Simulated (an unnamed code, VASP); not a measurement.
**Ba3C: VASP beside the unnamed code**

The input INCAR:

```
ALGO = Fast
EDIFF = 1E-7
ENCUT = 520
GGA = PE
ISIF = 2
ISMEAR = 0
LASPH = True
LCHARG = True
LELF = True
LREAL = False
LVHAR = True
LWAVE = False
NBANDS = 25
NELM = 100
PREC = Accurate
SIGMA = 0.1
```

The input KPOINTS:

```
k-points
0
Gamma
  6 6 6
```

File POSCAR:

```
Ba3C
1.0
   -2.3839788573      2.3839788573      5.3252514734
    2.3839788573     -2.3839788573      5.3252514734
    2.3839788573      2.3839788573     -5.3252514734
Ba C
3 1
Direct
    0.5000000000      0.5000000000      0.0000000000
    0.2500000000      0.7500000000      0.5000000000
    0.7500000000      0.2500000000      0.5000000000
    0.0000000000      0.0000000000      0.0000000000
```

Input for the unnamed code:

```yaml
crystal:
  lattice:
    - [-2.3839788573, 2.3839788573, 5.3252514734]
    - [2.3839788573, -2.3839788573, 5.3252514734]
    - [2.3839788573, 2.3839788573, -5.3252514734]
  atoms:
    - { symbol: Ba, position: [0.5, 0.5, 0.0] }
    - { symbol: Ba, position: [0.25, 0.75, 0.5] }
    - { symbol: Ba, position: [0.75, 0.25, 0.5] }
    - { symbol: C, position: [0.0, 0.0, 0.0] }
basis:
  ecutwfc: 420
kpoints:
  mp_grid: { grid: [6, 6, 6] }
hamiltonian:
  xc: pbe
scf:
  occupations: { method: gaussian, width: 0.1 }
  lower_state_search: "off"
output:
  forces: true
  stress: true
  eigenvalues: true
```

Alike in both runs: task single point; functional PBE; k mesh 6 × 6 × 6; occupations gaussian, width 0.1 eV; no spin polarisation.

```csv
,VASP,unnamed code
version,VASP 6.6.1,unnamed code
potentials or method,"VASP PAW PBE potentials, release 64 (Ba_sv, C)","scalar-relativistic, plane waves, PAW"
plane-wave cutoff (eV),520,420
valence electrons in the cell,34,34
```

|  | VASP | unnamed code | unnamed code less VASP |
| --- | --- | --- | --- |
| gap on the k mesh at the Fermi level (eV) | none | none | - |
| pressure (GPa) | 2.4 | 1.2 | -1.14 |
| traceless stress, the component that is largest in VASP (GPa) | -1.23 | -1.02 | +0.211 |

A gap of «none» marks a metal or a gap that the smearing closes.

Spin-orbit coupling is off throughout.

How long it took:

- unnamed code: 7 s of wall time on 1 thread of an Arm Neoverse V1, started by `dft run input.yaml --threads 1 --pin off --max-ram 2560MiB --backend cpu --events-out ev --progress --plain --runs-dir out`.

Each time is that of a single run on a host shared with other jobs, which can slow it. A run may also have computed things that aren't shown. The unnamed code was a development build. These times show the scale of the cost.
